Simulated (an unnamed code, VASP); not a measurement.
**Hf2Si: VASP beside the unnamed code**

File INCAR:

```
SYSTEM = Hf2Si
PREC     = Accurate       ! precision mode
ENCUT    = 520            ! plane-wave cutoff, eV
EDIFF    = 1E-7           ! SCF threshold, eV
ISMEAR   = 0              ! smearing method
SIGMA    = 0.1            ! smearing width, eV
LREAL    = .FALSE.        ! projectors in reciprocal space
LASPH    = .TRUE.         ! aspherical terms in the spheres
NELM     = 60             ! most SCF steps
ALGO     = Fast           ! electronic algorithm
ISIF     = 2              ! what is computed and relaxed
LWAVE    = .FALSE.        ! write WAVECAR
LCHARG   = .FALSE.        ! write CHGCAR
GGA      = PS             ! functional
NBANDS   = 33             ! bands
```

Contents of KPOINTS:

```
Automatic mesh
0
G
  8 8 8
  0 0 0
```

File POSCAR:

```
Hf2Si
1.0
   -3.2753522240      3.2753522240      2.5828233930
    3.2753522240     -3.2753522240      2.5828233930
    3.2753522240      3.2753522240     -2.5828233930
Hf Si
4 2
Direct
    0.8435136200      0.6564863800      0.5000000000
    0.3435136200      0.8435136200      0.1870272400
    0.1564863800      0.3435136200      0.5000000000
    0.6564863800      0.1564863800      0.8129727600
    0.7500000000      0.7500000000      0.0000000000
    0.2500000000      0.2500000000      0.0000000000
```

Input for the unnamed code:

```yaml
crystal:
  lattice:
    - [-3.275352224, 3.275352224, 2.582823393]
    - [3.275352224, -3.275352224, 2.582823393]
    - [3.275352224, 3.275352224, -2.582823393]
  atoms:
    - { symbol: Hf, position: [0.84351362, 0.65648638, 0.5] }
    - { symbol: Hf, position: [0.34351362, 0.84351362, 0.18702724] }
    - { symbol: Hf, position: [0.15648638, 0.34351362, 0.5] }
    - { symbol: Hf, position: [0.65648638, 0.15648638, 0.81297276] }
    - { symbol: Si, position: [0.75, 0.75, 0.0] }
    - { symbol: Si, position: [0.25, 0.25, 0.0] }
basis:
  ecutwfc: 420
kpoints:
  mp_grid: { grid: [8, 8, 8] }
hamiltonian:
  xc: pbesol
scf:
  occupations: { method: gaussian, width: 0.1 }
output:
  forces: true
  stress: true
  eigenvalues: true
```

Alike in both runs: task single point; functional PBEsol; k mesh 8 × 8 × 8; occupations gaussian, width 0.1 eV; no spin polarisation.

|  | VASP | unnamed code |
| --- | --- | --- |
| version | VASP 6.6.1 | unnamed code |
| potentials or method | VASP PAW PBE potentials, release 64 (Hf_pv, Si) | scalar-relativistic, plane waves, PAW |
| plane-wave cutoff (eV) | 520 | 420 |
| valence electrons in the cell | 48 | 112 |

```tsv
	VASP	unnamed code	unnamed code less VASP
gap on the k mesh at the Fermi level (eV)	none	none	-
pressure (GPa)	-2.6	-2.4	+0.19
traceless stress, the component that is largest in VASP (GPa)	0.13	0.15	+0.023
rms of the force components (eV/Å)	0.014	0.018	+0.0045
```

VASP's potentials were made for PBE, not for PBEsol. Atom by atom the forces differ by 0.004 eV/Å (rms over components). A gap of «none» marks a metal or a gap that the smearing closes. With one functional, cell and mesh, what is left measures potentials, basis and numerics. VASP's potentials hold 48 valence electrons a cell and the unnamed code's 112, so a difference there can come from the potentials and not from the codes.

Neither program's run includes spin-orbit coupling.

Time and hardware:

- unnamed code: 24 s of wall time on 1 thread of an Intel Xeon at 2.7 GHz, started by `dft run input.yaml --threads 1 --pin off --max-ram 2560MiB --backend cpu --events-out ev --progress --plain --runs-dir out`.

Each time is that of a single run on a shared host, so it is rough. A time includes anything else that the run computed. The unnamed code was a development build. These times show the scale of the cost.
